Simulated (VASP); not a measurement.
AlSi64 (a cell with a defect): single point with PBEsol

System: AlSi64 (a cell with a defect).

```
CELL_PARAMETERS angstrom
10.86558 0.00000 0.00000
0.00000 10.86558 0.00000
0.00000 0.00000 10.86558
ATOMIC_POSITIONS crystal
Si 0.99918 0.99880 0.99897
Si 0.99897 0.99860 0.49841
Si 0.99898 0.49824 0.99879
Si 0.99956 0.50056 0.50072
Si 0.49860 0.99859 0.99877
Si 0.50094 0.99917 0.50072
Si 0.50094 0.50055 0.99933
Si 0.50787 0.50751 0.50774
Si 0.12404 0.12370 0.12388
Si 0.11911 0.11873 0.63217
Si 0.11912 0.63210 0.11882
Si 0.12450 0.62520 0.62539
Si 0.63250 0.11871 0.11877
Si 0.62555 0.12416 0.62538
Si 0.62554 0.62520 0.12435
Si 0.63303 0.63264 0.63271
Si 0.24829 0.24793 0.99920
Si 0.24354 0.24320 0.50632
Si 0.25080 0.75139 0.99804
Si 0.24864 0.75031 0.50115
Si 0.75178 0.25043 0.99802
Si 0.75067 0.24828 0.50115
Si 0.75012 0.74977 0.99981
Si 0.75232 0.75195 0.49842
Si 0.37477 0.37440 0.12207
Si 0.37517 0.37482 0.62867
Si 0.37525 0.87471 0.12533
Si 0.37534 0.87496 0.62471
Si 0.87506 0.37489 0.12533
Si 0.87533 0.37497 0.62471
Si 0.87500 0.87462 0.12447
Si 0.87584 0.87548 0.62593
Si 0.24829 0.99905 0.24813
Si 0.25075 0.99793 0.75148
Si 0.24347 0.50621 0.24329
Si 0.24865 0.50097 0.75048
Si 0.75172 0.99793 0.25052
Si 0.75013 0.99964 0.74996
Si 0.75066 0.50098 0.24847
Si 0.75228 0.49832 0.75204
Si 0.37481 0.12193 0.37456
Si 0.37523 0.12512 0.87487
Si 0.37516 0.62849 0.37500
Si 0.37536 0.62455 0.87511
Si 0.87505 0.12512 0.37506
Si 0.87503 0.12431 0.87476
Si 0.87536 0.62455 0.37512
Si 0.87582 0.62572 0.87566
Si 0.99939 0.24795 0.24814
Si 0.99831 0.25038 0.75148
Si 0.99831 0.75135 0.25052
Si 0.99997 0.74977 0.74997
Si 0.50660 0.24305 0.24321
Si 0.50131 0.24828 0.75049
Si 0.50131 0.75029 0.24849
Si 0.49869 0.75189 0.75203
Si 0.12232 0.37444 0.37456
Si 0.12549 0.37487 0.87485
Si 0.12549 0.87469 0.37505
Si 0.12469 0.87464 0.87477
Si 0.62888 0.37478 0.37496
Si 0.62493 0.37498 0.87509
Si 0.62492 0.87498 0.37510
Si 0.62609 0.87545 0.87562
Al 0.37551 0.37500 0.37505
```

```json
{
 "Program": "VASP 6.6.1",
 "Task": "single point",
 "Functional": "PBEsol",
 "Potentials or basis": "VASP PAW PBE potentials, release 64 (Si, Al)",
 "Cutoff": "400 eV",
 "k mesh": "1 × 1 × 1",
 "Occupations": "fermi-dirac, width 0.05 eV",
 "Spin": "collinear spin",
 "Dipole correction": "no",
 "Charge": "2",
 "Further INCAR settings": "LREAL = Auto; ALGO = Normal; EDIFF = 1e-06; NBANDS = 172; NELECT = 257.0"
}
```

```yaml
Largest_force: 0.419 eV/Å
Net_moment: 0.00 μB per cell
Valence_electrons_inside_the_program's_atomic_spheres: Si 1.69, 1.67, 1.70, 1.66 (each value once); Al 0.82
```

Forces in eV/Å, atoms in the order of the input:
```
Si   0.000  0.000 -0.001
Si  -0.060 -0.060  0.126
Si  -0.060  0.125 -0.061
Si  -0.099 -0.066 -0.065
Si   0.126 -0.060 -0.062
Si  -0.067 -0.098 -0.066
Si  -0.067 -0.066 -0.097
Si  -0.239 -0.241 -0.246
Si  -0.025 -0.025 -0.026
Si  -0.055 -0.054 -0.085
Si  -0.056 -0.085 -0.056
Si  -0.007 -0.003 -0.005
Si  -0.085 -0.056 -0.055
Si  -0.005 -0.007 -0.005
Si  -0.004 -0.005 -0.010
Si  -0.005 -0.004 -0.003
Si   0.110  0.111 -0.135
Si   0.156  0.153 -0.122
Si   0.042  0.072 -0.050
Si   0.098  0.126 -0.061
Si   0.072  0.041 -0.050
Si   0.126  0.098 -0.061
Si   0.032  0.033 -0.031
Si   0.065  0.066  0.123
Si   0.000  0.000  0.053
Si   0.044  0.043 -0.163
Si  -0.039  0.013 -0.026
Si  -0.050 -0.005  0.001
Si   0.014 -0.037 -0.028
Si  -0.004 -0.050  0.001
Si  -0.006 -0.005  0.064
Si  -0.017 -0.015 -0.165
Si   0.112 -0.136  0.111
Si   0.042 -0.051  0.073
Si   0.159 -0.122  0.154
Si   0.098 -0.060  0.127
Si   0.073 -0.051  0.041
Si   0.032 -0.032  0.032
Si   0.127 -0.060  0.098
Si   0.065  0.123  0.066
Si  -0.002  0.053  0.000
Si  -0.038 -0.028  0.014
Si   0.043 -0.165  0.045
Si  -0.050  0.001 -0.006
Si   0.013 -0.027 -0.039
Si  -0.005  0.064 -0.004
Si  -0.005  0.001 -0.051
Si  -0.017 -0.164 -0.016
Si  -0.135  0.110  0.111
Si  -0.052  0.042  0.072
Si  -0.051  0.071  0.043
Si  -0.031  0.033  0.033
Si  -0.122  0.158  0.157
Si  -0.060  0.099  0.126
Si  -0.060  0.128  0.097
Si   0.123  0.065  0.065
Si   0.053 -0.002 -0.001
Si  -0.026 -0.037  0.015
Si  -0.026  0.013 -0.038
Si   0.064 -0.005 -0.005
Si  -0.166  0.044  0.045
Si   0.002 -0.050 -0.006
Si   0.003 -0.005 -0.050
Si  -0.164 -0.016 -0.015
Al   0.065  0.070  0.072
```

Levels at points of the mesh, in eV from the Fermi level:
Spin up:
```tsv
k point	band 127	band 128	band 129	band 130	band 131	band 132
(0.00, 0.00, 0.00)	-0.09	-0.09	-0.06	0.41	0.42	0.42
```
Spin down:
```
           k point  band 127  band 128  band 129  band 130  band 131  band 132
(0.00, 0.00, 0.00)     -0.09     -0.09     -0.06      0.41      0.42      0.42
```

Run time: 4.7 min on 1 thread of Intel(R) Xeon(R) Platinum 8488C (Sapphire Rapids), with other jobs on the host, peak memory 1 GiB.

Caveat: the k points lie up to 0.58 Å⁻¹ apart; the cell carries a net charge on a neutralising background, which shifts energy and pressure; the cell is charged against a uniform background, so pressure and absolute levels hang on convention; the PAW data sets were made with another functional, which shifts forces and pressure a little.
